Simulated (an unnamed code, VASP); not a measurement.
**InSe: VASP beside the unnamed code**

```
CELL_PARAMETERS angstrom
8.43813 -0.11400 -0.06824
7.50575 3.85730 -0.06824
7.50575 1.76220 3.43192
ATOMIC_POSITIONS crystal
In 0.99832 0.99832 0.99832
In 0.11314 0.11314 0.11314
Se 0.61266 0.61266 0.61266
Se 0.83187 0.83187 0.83187
```

Alike in both runs: functional BLYP; dispersion D3(BJ); k mesh 6 × 6 × 6; no spin polarisation.

The unnamed code relaxed the structure, and its values are those at the end. VASP's run is a single point on that final structure, the one shown.

|  | VASP | unnamed code |
| --- | --- | --- |
| version | VASP 6.6.1 | unnamed code |
| potentials or method | VASP PAW PBE potentials, release 64 (In_d, Se), cutoff 520 eV | plane waves, PAW |
| occupations | gaussian, width 0.01 eV | fixed |
| valence electrons in the cell | 38 | 58 |

VASP gave:

```
pressure (GPa)                     : 0.1
rms of the force components (eV/Å) : 0.014
```

Task: What did the unnamed code give for the same quantities?

Result: Pressure (GPa): 0.0; rms of the force components (eV/Å): 0.001.

VASP's potentials were made for PBE, not for BLYP. VASP's potentials hold 38 valence electrons a cell and the unnamed code's 58, so a difference there can come from the potentials and not from the codes.
